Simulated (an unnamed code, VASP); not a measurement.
Hf3H4 in VASP and in the unnamed code

```
Hf H
1.0
     4.33354    0.00000    0.00000
     0.00000    4.33354    0.00000
     0.00000    0.00000    4.33354
Hf H
3 4
Direct
  0.00000 0.50000 0.50000
  0.50000 0.00000 0.50000
  0.50000 0.50000 0.00000
  0.00000 0.00000 0.00000
  0.50000 0.00000 0.00000
  0.00000 0.50000 0.00000
  0.00000 0.00000 0.50000
```

Alike in both runs: functional PBE; k mesh 4 × 4 × 4; occupations gaussian, width 0.2 eV; no spin polarisation.

The unnamed code relaxed the structure, and its values are those at the end. VASP's run is a single point on that final structure, the one shown.

|  | VASP | unnamed code |
| --- | --- | --- |
| version | VASP 6.6.1 | unnamed code |
| potentials or method | VASP PAW PBE potentials, release 64 (Hf_pv, H) | scalar-relativistic, plane waves, PAW |
| plane-wave cutoff (eV) | 500 | 420 |
| valence electrons in the cell | 34 | 82 |

The unnamed code gave:

| Quantity | Value |
| --- | --- |
| gap on the k mesh at the Fermi level (eV) | none |
| pressure (GPa) | -0.6 |

**Question.** Which values does VASP return?

**Answer.** gap on the k mesh at the Fermi level (eV): none; pressure (GPa): -1.2.

A gap of «none» marks a metal or a gap that the smearing closes. With one functional, cell and mesh, what is left measures potentials, basis and numerics. VASP's potentials hold 34 valence electrons a cell and the unnamed code's 82, so a difference there can come from the potentials and not from the codes.

The k mesh is coarse, so the values compare programs but aren't converged. Spin-orbit coupling is off throughout.

Time and hardware:

|  | VASP | unnamed code |
| --- | --- | --- |
| wall time | not given | 13 s |
| run on | 1 core | 1 thread |
| processor | Intel Xeon (Emerald Rapids) | Arm Neoverse V1 |
| launch command | `mpirun -np 1 vasp_std > vasp.out` | `dft run input.yaml --threads 1 --pin off --max-ram 2560MiB --backend cpu --events-out ev --progress --plain --runs-dir out` |

Each time is that of a single run on a host shared with other jobs, which can slow it. The unnamed code's time covers its whole relaxation, of 4 steps. The unnamed code was a development build.
